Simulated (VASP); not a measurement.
# W3N4 (Pm-3m) in VASP: a series of runs

Aim: see how the results for W3N4 move with the level of theory and the settings. Levels: PBE, PBEsol. Tasks: single point, relaxation of cell and atoms.

Program: VASP 6.6.1. These are calculated values, not measurements. Logs are shortened: lines on timing, memory, paths and dates and some standing lists are left out, and cuts for length are marked.

## Step 1: The cell of the first run

The structure is cubic, space group Pm-3m (No. 221). Conventional cell: a = 4.122 Å, b = 4.122 Å, c = 4.122 Å, α = 90.00°, β = 90.00°, γ = 90.00°. Within 2.7 Å of W (site symmetry 4/mmm) lie 6 N at 2.06 Å. Within 2.7 Å of N (site symmetry m-3m) lie 6 W at 2.06 Å. N (site symmetry 4/mmm) has 4 W at 2.06 Å within 2.7 Å.

## Step 2: Single point, PBE

Contents of INCAR:

```
SYSTEM = W3N4
  PREC = Accurate
  ENCUT = 520
  EDIFF = 1E-7
  ISMEAR = 0
  SIGMA = 0.1
  LREAL = .False.
  LASPH = .True.
  NELM = 100
  ALGO = Normal
  ISIF = 2
  LWAVE = .False.
  LCHARG = .False.
  GGA = PE
  NBANDS = 40
```

Contents of KPOINTS:

```
Automatic mesh
0
Gamma
  12 12 12
  0 0 0
```

Contents of POSCAR:

```
W3N4
1.0
    4.1220000000      0.0000000000      0.0000000000
    0.0000000000      4.1220000000      0.0000000000
    0.0000000000      0.0000000000      4.1220000000
W N
3 4
Direct
    0.5000000000      0.5000000000      0.0000000000
    0.0000000000      0.5000000000      0.5000000000
    0.5000000000      0.0000000000      0.5000000000
    0.5000000000      0.5000000000      0.5000000000
    0.5000000000      0.0000000000      0.0000000000
    0.0000000000      0.5000000000      0.0000000000
    0.0000000000      0.0000000000      0.5000000000
```

Potentials or basis: VASP PAW PBE potentials, release 64 (W_sv, N).

On the command line:

```console
$ cat potpaw_PBE.64/W_sv/POTCAR potpaw_PBE.64/N/POTCAR > POTCAR
$ mpirun -np 1 vasp_std > vasp.out
```

OUTCAR:

```text
SYSTEM = W3N4
   PREC = Accurate
   ENCUT = 520
   EDIFF = 1E-7
   ISMEAR = 0
   LREAL = .False.
   LASPH = .True.
   NELM = 100
   ISIF = 2
   GGA = PE

 ion  position               nearest neighbor table
   1  0.500  0.500  0.000-   4 2.06   5 2.06   6 2.06   4 2.06   5 2.06   6 2.06   3 2.91   3 2.91
                             3 2.91   2 2.91   3 2.91   2 2.91   2 2.91   2 2.91
   2  0.000  0.500  0.500-   4 2.06   6 2.06   7 2.06   6 2.06   7 2.06   4 2.06   3 2.91   3 2.91
                             1 2.91   1 2.91   3 2.91   1 2.91   1 2.91   3 2.91
   3  0.500  0.000  0.500-   4 2.06   5 2.06   7 2.06   5 2.06   4 2.06   7 2.06   2 2.91   1 2.91
                             2 2.91   1 2.91   1 2.91   2 2.91   1 2.91   2 2.91
   4  0.500  0.500  0.500-   1 2.06   2 2.06   3 2.06   1 2.06   3 2.06   2 2.06
   5  0.500  0.000  0.000-   1 2.06   3 2.06   3 2.06   1 2.06
   6  0.000  0.500  0.000-   1 2.06   2 2.06   2 2.06   1 2.06
   7  0.000  0.000  0.500-   2 2.06   3 2.06   2 2.06   3 2.06

  LATTYP: Found a simple cubic cell.
 ALAT       =     4.1220000000

  Lattice vectors:

 A1 = (   4.1220000000,   0.0000000000,   0.0000000000)
 A2 = (   0.0000000000,   4.1220000000,   0.0000000000)
 A3 = (   0.0000000000,   0.0000000000,   4.1220000000)

Analysis of symmetry for initial positions (statically):
=====================================================================
 Subroutine PRICEL returns:
 Original cell was already a primitive cell.

 Routine SETGRP: Setting up the symmetry group for a
 simple cubic supercell.

 Subroutine GETGRP returns: Found 48 space group operations
 (whereof 48 operations were pure point group operations)
 out of a pool of 48 trial point group operations.

The static configuration has the point symmetry O_h .

Analysis of symmetry for dynamics (positions and initial velocities):
=====================================================================
 Subroutine PRICEL returns:
 Original cell was already a primitive cell.

 Routine SETGRP: Setting up the symmetry group for a
 simple cubic supercell.

 Subroutine GETGRP returns: Found 48 space group operations
 (whereof 48 operations were pure point group operations)
 out of a pool of 48 trial point group operations.

The dynamic configuration has the point symmetry O_h .

 Subroutine INISYM returns: Found 48 space group operations
 (whereof 48 operations are pure point group operations),
 and found     1 'primitive' translations

----------------------------------------------------------------------------------------

                                     Primitive cell

  volume of cell :      70.0364

  direct lattice vectors                    reciprocal lattice vectors
     4.122000000  0.000000000  0.000000000     0.242600679  0.000000000  0.000000000
     0.000000000  4.122000000  0.000000000     0.000000000  0.242600679  0.000000000
     0.000000000  0.000000000  4.122000000     0.000000000  0.000000000  0.242600679

  length of vectors
     4.122000000  4.122000000  4.122000000     0.242600679  0.242600679  0.242600679

  position of ions in fractional coordinates (direct lattice)
     0.500000000  0.500000000  0.000000000
     0.000000000  0.500000000  0.500000000
     0.500000000  0.000000000  0.500000000
     0.500000000  0.500000000  0.500000000
     0.500000000  0.000000000  0.000000000
     0.000000000  0.500000000  0.000000000
     0.000000000  0.000000000  0.500000000

  ion indices of the primitive-cell ions
   primitive index   ion index
                 1           1
                 2           2
                 3           3
                 4           4
                 5           5
                 6           6
                 7           7

----------------------------------------------------------------------------------------

 KPOINTS: Automatic mesh

Automatic generation of k-mesh.
 Grid dimensions read from file:
 generate k-points for:   12   12   12

 Generating k-lattice:

  Cartesian coordinates                     Fractional coordinates (reciprocal lattice)
     0.020216723  0.000000000  0.000000000     0.083333333  0.000000000  0.000000000
     0.000000000  0.020216723  0.000000000     0.000000000  0.083333333  0.000000000
     0.000000000  0.000000000  0.020216723     0.000000000  0.000000000  0.083333333

  Length of vectors
     0.020216723  0.020216723  0.020216723

  Shift w.r.t. Gamma in fractional coordinates (k-lattice)
     0.000000000  0.000000000  0.000000000

 Subroutine IBZKPT returns following result:
 ===========================================

 Found     84 irreducible k-points:

 Following reciprocal coordinates:
            Coordinates               Weight
  0.000000  0.000000  0.000000      1.000000
  0.083333  0.000000  0.000000      6.000000
  0.166667  0.000000  0.000000      6.000000
  0.250000  0.000000  0.000000      6.000000
  0.333333  0.000000  0.000000      6.000000
  0.416667  0.000000  0.000000      6.000000
[... 16 lines left out ...]
  0.333333  0.333333  0.000000     12.000000
  0.416667  0.333333  0.000000     24.000000
 [... further k-points ...]
   k-points           NKPTS =     84   k-points in BZ     NKDIM =     84   number of bands    NBANDS=     40
   number of dos      NEDOS =    301   number of ions     NIONS =      7
   total plane-waves  NPLWV =  32768
   dimension x,y,z NGX =    32 NGY =   32 NGZ =   32
   dimension x,y,z NGXF=    64 NGYF=   64 NGZF=   64
   ions per type =               3   4
   NGX,Y,Z   is equivalent  to a cutoff of  12.91, 12.91, 12.91 a.u.
   NGXF,Y,Z  is equivalent  to a cutoff of  25.81, 25.81, 25.81 a.u.
 SYSTEM =  W3N4
   PREC   = accura    normal or accurate (medium, high low for compatibility)
   ISTART =      0    job   : 0-new  1-cont  2-samecut
   ICHARG =      2    charge: 1-file 2-atom 10-const
   ISPIN  =      1    spin polarized calculation?
   LNONCOLLINEAR =      F non collinear calculations
   LSORBIT =      F    spin-orbit coupling
   LASPH  =      T    aspherical Exc in radial PAW
   ENCUT  =  520.0 eV  38.22 Ry    6.18 a.u.   7.66  7.66  7.66*2*pi/ulx,y,z
   NELM   =    100;   NELMIN=  2; NELMDL= -5     # of ELM steps
   EDIFF  = 0.1E-06   stopping-criterion for ELM
   LREAL  =      F    real-space projection
   EDIFFG = 0.1E-05   stopping-criterion for IOM
   NSW    =      0    number of steps for IOM
   IBRION =     -1    ionic relax: 0-MD 1-quasi-New 2-CG
   NFREE  =      0    steps in history (QN), initial steepest desc. (CG)
   ISIF   =      2    stress and relaxation
   ISYM   =      2    0-nonsym 1-usesym 2-fastsym
   POTIM  = 0.5000    time-step for ionic-motion
   TEBEG  =    0.0;   TEEND  =   0.0 temperature during run
   PSTRESS=    0.0 pullay stress
   NELECT =      62.0000    total number of electrons
   NUPDOWN=      -1.0000    fix difference up-down
   EMIN   =  10.00;   EMAX   =-10.00  energy-range for DOS
   EFERMI =   0.00;   METHOD = LEGACY
   ISMEAR =     0;   SIGMA  =   0.10  broadening in eV -4-tet -1-fermi 0-gaus
   EFERMI_NEDOS =   21; number of points for ismear=-14 and -15
   IALGO  =     38    algorithm
   IMIX   =      4    mixing-type and parameters
     AMIX     =   0.40;   BMIX     =  1.00
     AMIX_MAG =   1.60;   BMIX_MAG =  1.00
  volume/ion in A,a.u.               =      10.01        67.52
  Fermi-wavevector in a.u.,A,eV,Ry     =   1.571921  2.970500 33.619124  2.470936
  Thomas-Fermi vector in A             =   2.673433
   LORBIT       =      0    0 simple, 1 ext, 2 COOP (PROOUT), +10 PAW based schemes
   GGA     = PE    functional components
   LHFCALC =     F    Hartree Fock is set to
   AEXX    =    0.0000 exact exchange contribution
   IVDW    =     0    specifies the selected vdW correction
   LEPSILON=     F    determine dielectric tensor
   LRPA    =     F    only Hartree local field effects (RPA)
 non-spin polarized calculation
 Gauss-broadening in eV      SIGMA  =   0.10
  energy-cutoff  :      520.00
  volume of cell :       70.04
 maximum number of plane-waves:      1924
 NGX is ok and might be reduce to    32
   NGX = 15   NGY = 15   NGZ = 15

 number of electron      62.0000007 magnetization

 Free energy of the ion-electron system (eV)
  ---------------------------------------------------
  ext. energy  EPLUGINS =         0.00000000
  ---------------------------------------------------
  free energy    TOTEN  =       -72.14615324 eV

  energy without entropy =      -72.12296313  energy(sigma->0) =      -72.13455819

 E-fermi :  11.6329     XC(G=0): -13.3804

 val. band max:       11.6324690361   @ k =   0.5000   0.0000   0.0000
 cond. band min:      11.6378543912   @ k =   0.1667   0.0833   0.0833
 fundamental gap:      0.0053853552
 Fermi energy:        11.6329393623

 k-point     1 :       0.0000    0.0000    0.0000
  band No.  band energies     occupation
      1     -64.1616      2.00000
      2     -64.0728      2.00000
      3     -64.0728      2.00000
      4     -28.9018      2.00000
      5     -28.9018      2.00000
      6     -28.9018      2.00000
[... 32 lines left out ...]
     39      14.5625      0.00000
     40      14.5625      0.00000

 k-point     2 :       0.0833    0.0000    0.0000
  band No.  band energies     occupation
      1     -64.1603      2.00000
      2     -64.0741      2.00000
      3     -64.0728      2.00000
      4     -28.8959      2.00000
      5     -28.8959      2.00000
      6     -28.8931      2.00000
[... 32 lines left out ...]
     39      14.5095      0.00000
     40      14.5631      0.00000

 k-point     3 :       0.1667    0.0000    0.0000
  band No.  band energies     occupation
      1     -64.1564      2.00000
      2     -64.0780      2.00000
      3     -64.0727      2.00000
      4     -28.8791      2.00000
      5     -28.8791      2.00000
      6     -28.8675      2.00000
[... 853 lines left out ...]
  band No.  band energies     occupation
      1     -64.1271      2.00000
      2     -64.0946      2.00000
      3     -64.0845      2.00000
      4     -28.9903      2.00000
      5     -28.7431      2.00000
      6     -28.6136      2.00000
[... 32 lines left out ...]
     39      15.2268      0.00000
     40      15.8730      0.00000

 k-point    24 :       0.4167    0.3333    0.0000
  band No.  band energies     occupation
      1     -64.1205      2.00000
      2     -64.0989      2.00000
      3     -64.0867      2.00000
      4     -29.0064      2.00000
      5     -28.7167      2.00000
      6     -28.6523      2.00000
[... 32 lines left out ...]
     39      15.2776      0.00000
     40      15.7270      0.00000

 [... further k-points ...]

------------------------ aborting loop because EDIFF is reached ----------------------------------------

  FORCE on cell =-STRESS in cart. coord.  units (eV):
  Direction    XX          YY          ZZ          XY          YZ          ZX
  --------------------------------------------------------------------------------------
  -------------------------------------------------------------------------------------
  Total       12.6370275     12.6370275     12.6370275     -0.0000000     -0.0000000      0.0000000
  in kB      289.0889895    289.0889895    289.0889895     -0.0000000     -0.0000000      0.0000000
  external PRESSURE =     289.0889895 kB  Pullay stress =       0.0000000 kB

 VOLUME and BASIS-vectors are now :
 -----------------------------------------------------------------------------
  energy-cutoff  :      520.00
  volume of cell :       70.04
      direct lattice vectors                 reciprocal lattice vectors
     4.122000000  0.000000000  0.000000000     0.242600679  0.000000000  0.000000000
     0.000000000  4.122000000  0.000000000     0.000000000  0.242600679  0.000000000
     0.000000000  0.000000000  4.122000000     0.000000000  0.000000000  0.242600679

 POSITION                                       TOTAL-FORCE (eV/Angst)
 -----------------------------------------------------------------------------------
      2.06100      2.06100      0.00000         0.000000      0.000000      0.000000
      0.00000      2.06100      2.06100         0.000000      0.000000      0.000000
      2.06100      0.00000      2.06100         0.000000      0.000000      0.000000
      2.06100      2.06100      2.06100         0.000000      0.000000      0.000000
      2.06100      0.00000      0.00000         0.000000      0.000000      0.000000
      0.00000      2.06100      0.00000         0.000000      0.000000      0.000000
      0.00000      0.00000      2.06100         0.000000      0.000000      0.000000
 -----------------------------------------------------------------------------------
    total drift:                                0.000000     -0.000000     -0.000000

  FREE ENERGIE OF THE ION-ELECTRON SYSTEM (eV)
  ---------------------------------------------------
  free  energy   TOTEN  =       -72.1461532443 eV

  energy  without entropy=      -72.1229631282  energy(sigma->0) =      -72.13455819
```

Wall time 1.7 min (1 thread of Intel Xeon Platinum 8488C (Sapphire Rapids), shared host); peak memory 0.3 GiB.

What came out:

```
Free energy            : -72.1462 eV
Pressure               : 28.9 GPa
Band gap on the k mesh : zero (bands 31 and 32 overlap by 2.80 eV)
```

Caveat: the cell stands under pressure; spin-orbit coupling is left out, which moves the levels of the heavy elements.

## Step 3: Single point, PBE

Contents of INCAR:

```
SYSTEM = W3N4
ALGO     = Normal         ! electronic algorithm
EDIFF    = 1E-7           ! SCF threshold, eV
ENCUT    = 520            ! plane-wave cutoff, eV
GGA      = PE             ! functional
ISIF     = 2              ! what is computed and relaxed
ISMEAR   = 0              ! smearing method
LASPH    = .True.         ! aspherical terms in the spheres
LCHARG   = .False.        ! write CHGCAR
LREAL    = .False.        ! projectors in reciprocal space
LWAVE    = .False.        ! write WAVECAR
NBANDS   = 40             ! bands
NELM     = 100            ! most SCF steps
PREC     = Accurate       ! precision mode
SIGMA    = 0.1            ! smearing width, eV
```

Contents of KPOINTS:

```
k-points
0
Gamma
  14 14 14
  0 0 0
```

POSCAR is that of step 2.

Potentials or basis: VASP PAW PBE potentials, release 64 (W_sv, N).

On the command line:

```console
$ cat potpaw_PBE.64/W_sv/POTCAR potpaw_PBE.64/N/POTCAR > POTCAR
$ mpirun -np 1 vasp_std > vasp.out
```

OUTCAR:

```text
SYSTEM = W3N4
   EDIFF = 1E-7
   ENCUT = 520
   GGA = PE
   ISIF = 2
   ISMEAR = 0
   LASPH = .True.
   LREAL = .False.
   NELM = 100
   PREC = Accurate

 ion  position               nearest neighbor table
   1  0.500  0.500  0.000-   4 2.06   5 2.06   6 2.06   4 2.06   5 2.06   6 2.06   3 2.91   3 2.91
                             3 2.91   2 2.91   3 2.91   2 2.91   2 2.91   2 2.91
   2  0.000  0.500  0.500-   4 2.06   6 2.06   7 2.06   6 2.06   7 2.06   4 2.06   3 2.91   3 2.91
                             1 2.91   1 2.91   3 2.91   1 2.91   1 2.91   3 2.91
   3  0.500  0.000  0.500-   4 2.06   5 2.06   7 2.06   5 2.06   4 2.06   7 2.06   2 2.91   1 2.91
                             2 2.91   1 2.91   1 2.91   2 2.91   1 2.91   2 2.91
   4  0.500  0.500  0.500-   1 2.06   2 2.06   3 2.06   1 2.06   3 2.06   2 2.06
   5  0.500  0.000  0.000-   1 2.06   3 2.06   3 2.06   1 2.06
   6  0.000  0.500  0.000-   1 2.06   2 2.06   2 2.06   1 2.06
   7  0.000  0.000  0.500-   2 2.06   3 2.06   2 2.06   3 2.06

  LATTYP: Found a simple cubic cell.
 ALAT       =     4.1220000000

  Lattice vectors:

 A1 = (   4.1220000000,   0.0000000000,   0.0000000000)
 A2 = (   0.0000000000,   4.1220000000,   0.0000000000)
 A3 = (   0.0000000000,   0.0000000000,   4.1220000000)
[... 194 lines left out ...]
  band No.  band energies     occupation
      1     -64.1650      2.00000
      2     -64.0762      2.00000
      3     -64.0762      2.00000
      4     -28.9001      2.00000
      5     -28.9001      2.00000
      6     -28.9001      2.00000
[... 1021 lines left out ...]
     39      15.0099      0.00000
     40      15.9833      0.00000

 [... further k-points ...]

------------------------ aborting loop because EDIFF is reached ----------------------------------------

  FORCE on cell =-STRESS in cart. coord.  units (eV):
  Direction    XX          YY          ZZ          XY          YZ          ZX
  --------------------------------------------------------------------------------------
  -------------------------------------------------------------------------------------
  Total       12.6305213     12.6305213     12.6305213      0.0000000     -0.0000000      0.0000000
  in kB      288.9401506    288.9401506    288.9401506      0.0000000     -0.0000000      0.0000000
  external PRESSURE =     288.9401506 kB  Pullay stress =       0.0000000 kB

 VOLUME and BASIS-vectors are now :
 -----------------------------------------------------------------------------
  energy-cutoff  :      520.00
  volume of cell :       70.04
      direct lattice vectors                 reciprocal lattice vectors
     4.122000000  0.000000000  0.000000000     0.242600679  0.000000000  0.000000000
     0.000000000  4.122000000  0.000000000     0.000000000  0.242600679  0.000000000
     0.000000000  0.000000000  4.122000000     0.000000000  0.000000000  0.242600679

 POSITION                                       TOTAL-FORCE (eV/Angst)
 -----------------------------------------------------------------------------------
      2.06100      2.06100      0.00000         0.000000      0.000000      0.000000
      0.00000      2.06100      2.06100         0.000000      0.000000      0.000000
      2.06100      0.00000      2.06100         0.000000      0.000000      0.000000
      2.06100      2.06100      2.06100         0.000000      0.000000      0.000000
      2.06100      0.00000      0.00000         0.000000      0.000000      0.000000
      0.00000      2.06100      0.00000         0.000000      0.000000      0.000000
      0.00000      0.00000      2.06100         0.000000      0.000000      0.000000
 -----------------------------------------------------------------------------------
    total drift:                                0.000000     -0.000000     -0.000000

  FREE ENERGIE OF THE ION-ELECTRON SYSTEM (eV)
  ---------------------------------------------------
  free  energy   TOTEN  =       -72.1561396248 eV

  energy  without entropy=      -72.1386616561  energy(sigma->0) =      -72.14740064
```

stdout:

```text
POSCAR found type information on POSCAR W N
 POSCAR found :  2 types and       7 ions
 scaLAPACK will be used
 LDA part: xc-table for (Slater+PW92), standard interpolation
 POSCAR, INCAR and KPOINTS ok, starting setup
 FFT: planning ... GRIDC
 FFT: planning ... GRID_SOFT
 FFT: planning ... GRID
 WAVECAR not read
 entering main loop
```

Wall time 2.3 min (1 thread of Intel Xeon Platinum 8488C (Sapphire Rapids), shared host); peak memory 0.36 GiB.

What came out:

| Property | Result |
| --- | --- |
| Free energy | -72.1561 eV |
| Pressure | 28.9 GPa |
| Band gap on the k mesh | zero (bands 31 and 32 overlap by 2.68 eV) |

Levels at points of the mesh, in eV from the Fermi level:
| k point | band 27 | band 28 | band 29 | band 30 | band 31 | band 32 | band 33 | band 34 | band 35 | band 36 |
| --- | --- | --- | --- | --- | --- | --- | --- | --- | --- | --- |
| (0.00, 0.00, 0.00) | -3.49 | -3.49 | -2.22 | -2.22 | -2.22 | -0.86 | -0.86 | -0.86 | -0.26 | -0.26 |
| (0.50, 0.00, 0.00) | -3.69 | -3.69 | -3.54 | -1.77 | 0.01 | 0.01 | 0.04 | 0.25 | 0.25 | 2.18 |
| (0.50, 0.50, 0.00) | -5.74 | -1.57 | -0.54 | 0.40 | 0.40 | 0.58 | 0.58 | 1.41 | 1.41 | 2.34 |
| (0.50, 0.50, 0.50) | -2.96 | -2.96 | 1.27 | 1.27 | 1.27 | 1.85 | 1.85 | 1.85 | 2.82 | 2.82 |

Caveat: the cell stands under pressure; spin-orbit coupling is left out, which moves the levels of the heavy elements.

(Part 1 of 2 ends here.)
